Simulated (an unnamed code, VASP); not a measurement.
One calculation of SnO2, two programs

The input INCAR:

```
SYSTEM = SnO2
PREC = Accurate ; ENCUT = 520
EDIFF = 1E-7 ; ISMEAR = 0
SIGMA = 0.01 ; LREAL = .FALSE.
LASPH = .TRUE. ; NELM = 100
ALGO = Normal ; ISIF = 2
LWAVE = .FALSE. ; LCHARG = .TRUE.
GGA = PS ; LELF = .TRUE.
LVHAR = .TRUE. ; NBANDS = 35
```

Contents of KPOINTS:

```
Automatic mesh
0
G
  8 8 8
  0 0 0
```

POSCAR

```
SnO2
1.0
   -2.0000700000      2.0000700000      5.1236800000
    2.0000700000     -2.0000700000      5.1236800000
    2.0000700000      2.0000700000     -5.1236800000
Sn O
2 4
Direct
    0.7500000000      0.2500000000      0.5000000000
    0.0000000000      0.0000000000      0.0000000000
    0.7965200000      0.7965200000      0.0000000000
    0.9534800000      0.4534800000      0.5000000000
    0.2034800000      0.2034800000      0.0000000000
    0.5465200000      0.0465200000      0.5000000000
```

Input for the unnamed code:

```yaml
crystal:
  lattice:
    - [-2.00007, 2.00007, 5.12368]
    - [2.00007, -2.00007, 5.12368]
    - [2.00007, 2.00007, -5.12368]
  atoms:
    - { symbol: Sn, position: [0.75, 0.25, 0.5] }
    - { symbol: Sn, position: [0.0, 0.0, 0.0] }
    - { symbol: O, position: [0.7965200000000001, 0.79652, 0.0] }
    - { symbol: O, position: [0.95348, 0.45347999999999994, 0.5] }
    - { symbol: O, position: [0.20348, 0.20348, 0.0] }
    - { symbol: O, position: [0.54652, 0.04651999999999997, 0.5] }
kpoints:
  mp_grid:
    grid: [8, 8, 8]
  band_path:
    path:
      - [0.0, 0.0, 0.0]
      - [0.0, 0.0, 0.5]
      - [0.25, 0.25, 0.25]
      - [0.0, 0.5, 0.0]
      - [0.0, 0.0, 0.0]
      - [0.5, 0.5, -0.5]
      - [0.28809, 0.71191, -0.28809]
    npoints: 10
hamiltonian:
  xc: pbesol
scf:
  n_extra_bands: 10
  occupations:
    method: fixed
output:
  write_density: true
```

Alike in both runs: task single point; functional PBEsol; k mesh 8 × 8 × 8; no spin polarisation.

|  | VASP | unnamed code |
| --- | --- | --- |
| version | VASP 6.6.1 | unnamed code |
| potentials or method | VASP PAW PBE potentials, release 64 (Sn_d, O), cutoff 520 eV | plane waves, PAW |
| occupations | gaussian, width 0.01 eV | fixed |
| valence electrons in the cell | 52 | 52 |

|  | VASP | unnamed code | unnamed code less VASP |
| --- | --- | --- | --- |
| gap on the k mesh at the Fermi level (eV) | 1.56 | 1.56 | +0.006 |

VASP's potentials were made for PBE, not for PBEsol.
